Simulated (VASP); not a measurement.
Set up this calculation in VASP 6.6.1, as the native input.

```
Task                   : single point
Functional             : PBE
Dispersion             : D3(BJ)
Potentials or basis    : VASP PAW PBE potentials, release 64 (Ga_d, P)
Cutoff                 : 400 eV
k mesh                 : 9 × 9 × 1
Occupations            : gaussian, width 0.05 eV
Spin                   : no spin polarisation
Dipole correction      : yes
Further INCAR settings : ALGO = Normal; EDIFF = 1e-06; NBANDS = 26; NELMDL = -8
```

The structure of GaP lies in POSCAR:

```
GaP
1.0
    3.8812079030      0.0000000000      0.0000000000
   -1.9406039515      3.3612246414      0.0000000000
    0.0000000000      0.0000000000     18.2936108563
Ga P
2 2
Direct
    0.3333333333      0.6666666667      0.2676784516
    0.4444444444      0.5555555556      0.5014652891
    0.6666666667      0.3333333333      0.2459875218
    0.7777777778      0.2222222222      0.4797743593
```

This cell differs from its parent crystal: layers slid over each other.

These files were run (other wordings do the same):

INCAR

```
SYSTEM = GaP
  PREC = Accurate
  ENCUT = 400
  EDIFF = 1E-6
  ISMEAR = 0
  SIGMA = 0.05
  LREAL = .False.
  LASPH = .True.
  NELM = 120
  ALGO = Normal
  ISIF = 2
  LWAVE = .False.
  LCHARG = .False.
  LDIPOL = .True.
  IDIPOL = 3
  DIPOL = 0.5 0.5 0.374
  GGA = PE
  IVDW = 12
  NBANDS = 26
  GGA_COMPAT = .False.
  NELMDL = -8
```

KPOINTS

```
regular mesh
0
Gamma
  9 9 1
  0 0 0
```

Potentials or basis: VASP PAW PBE potentials, release 64 (Ga_d, P).

Run with:

```console
$ cat potpaw_PBE.64/Ga_d/POTCAR potpaw_PBE.64/P/POTCAR > POTCAR
$ mpirun -np 1 vasp_std > vasp.out
```

It gave:

```yaml
Largest_force: 0.064 eV/Å
Band_gap_on_the_k_mesh: 0.92 eV (least direct gap 1.18 eV)
Dispersion_energy_per_atom: -0.171 eV
```

Caveat: the cell differs from its parent crystal (layers slid over each other).

It took 2.9 min on 1 thread of AMD EPYC 7R43 64-Core Processor (Zen 3), with other jobs on the host, peak memory 0.31 GiB.
